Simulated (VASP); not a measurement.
Write the native input for VASP 6.6.1 that does the following.

```yaml
Task: single point
Functional: PBE
Potentials_or_basis: VASP PAW PBE potentials, release 64 (In_d, P)
Cutoff: 500 eV
k_mesh: 2 × 2 × 2
Occupations: fermi-dirac, width 0.02 eV
Spin: no spin polarisation
Dipole_correction: no
Further_INCAR_settings: ALGO = Normal; EDIFF = 1e-06; NBANDS = 86
```

The structure of InP lies in POSCAR:

```
InP
1.0
    0.0000000000      5.8610000000      5.8610000000
    5.8610000000      0.0000000000      5.8610000000
    5.8610000000      5.8610000000      0.0000000000
In P
8 8
Direct
    0.0000000000      0.0000000000      0.0000000000
    0.0000000000      0.0000000000      0.5000000000
    0.0000000000      0.5000000000      0.0000000000
    0.0000000000      0.5000000000      0.5000000000
    0.5000000000      0.0000000000      0.0000000000
    0.5000000000      0.0000000000      0.5000000000
    0.5000000000      0.5000000000      0.0000000000
    0.5000000000      0.5000000000      0.5000000000
    0.1250000000      0.1250000000      0.1250000000
    0.1250000000      0.1250000000      0.6250000000
    0.1250000000      0.6250000000      0.1250000000
    0.1250000000      0.6250000000      0.6250000000
    0.6250000000      0.1250000000      0.1250000000
    0.6250000000      0.1250000000      0.6250000000
    0.6250000000      0.6250000000      0.1250000000
    0.6250000000      0.6250000000      0.6250000000
```

The input as run:

INCAR

```
SYSTEM = InP
PREC = Accurate ; ENCUT = 500
EDIFF = 1E-6 ; ISMEAR = -1
SIGMA = 0.02 ; LREAL = .False.
LASPH = .True. ; NELM = 120
ALGO = Normal ; ISIF = 2
LWAVE = .False. ; LCHARG = .True.
GGA = PE ; LELF = .True.
LVHAR = .True. ; NBANDS = 86
GGA_COMPAT = .False.
```

KPOINTS

```
Automatic mesh
0
Gamma
  2 2 2
  0 0 0
```

Potentials or basis: VASP PAW PBE potentials, release 64 (In_d, P).

Run with:

```console
$ cat potpaw_PBE.64/In_d/POTCAR potpaw_PBE.64/P/POTCAR > POTCAR
$ mpirun -np 1 vasp_std > vasp.out
```

It gave:

- Pressure: 3.5 GPa
- Band gap on the k mesh: 0.70 eV

Caveat: the k points lie up to 0.46 Å⁻¹ apart; semilocal functionals underestimate gaps, and a narrow one can read as zero; spin-orbit coupling is left out, which moves the levels of the heavy elements.

It took 3.1 min on 1 thread of Intel(R) Xeon(R) Platinum 8259CL CPU @ 2.50GHz (Skylake/Cascade Lake), with other jobs on the host, peak memory 0.51 GiB.
